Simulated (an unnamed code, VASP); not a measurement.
LuSiN2 in VASP and in the unnamed code

```
Lu Si N
1.0
     3.44502    0.00000    0.00000
    -1.72251    2.98347    0.00000
     0.00000    0.00000    4.77792
Lu Si N
1 1 2
Cartesian
  0.0000 0.0000 2.3890
  0.0000 0.0000 0.0000
  1.7225 0.9945 1.2410
  0.0000 1.9890 3.5369
```

Change from the starting cell: species swapped into the CoNiAs2 type (P-3m1, No. 164).

Alike in both runs: task relaxation of cell and atoms; functional PBE; k mesh 6 × 6 × 4; occupations gaussian, width 0.1 eV; no spin polarisation.

|  | VASP | unnamed code |
| --- | --- | --- |
| version | VASP 6.6.1 | unnamed code |
| potentials or method | VASP PAW PBE potentials, release 64 (Lu, Si, N) | scalar-relativistic, plane waves, PAW |
| plane-wave cutoff (eV) | 600 | 420 |
| valence electrons in the cell | 39 | 39 |

The unnamed code gave:

- gap on the k mesh at the Fermi level, each at its own relaxed structure (eV): none
- relaxed volume (Å³/atom): 10.29
- relaxed length of the cell vector where the two differ most in proportion (Å): 2.930

Problem. Estimate VASP's values.

Solution. gap on the k mesh at the Fermi level, each at its own relaxed structure (eV): none; relaxed volume (Å³/atom): 10.32; relaxed length of the cell vector where the two differ most in proportion (Å): 2.934.

A gap of «none» marks a metal or a gap that the smearing closes.

Spin-orbit coupling is off throughout. Noted on VASP's run: the volume moved by over 15 %.

How long it took:

|  | VASP | unnamed code |
| --- | --- | --- |
| wall time | not given | 14 s |
| run on | 1 core | 1 thread |
| processor | Intel Xeon 6975P-C (Granite Rapids) | Intel Xeon 6975P-C (Granite Rapids) |
| launch command | `mpirun -np 1 vasp_std > vasp.out` | `dft run input.yaml --threads 1 --pin off --max-ram 2560MiB --backend cpu --events-out ev --progress --plain --runs-dir out` |

Each run was timed once on a shared host, so it is rough. The unnamed code's time covers its whole relaxation, of 11 steps. The unnamed code was a development build. These times show the scale of the cost.
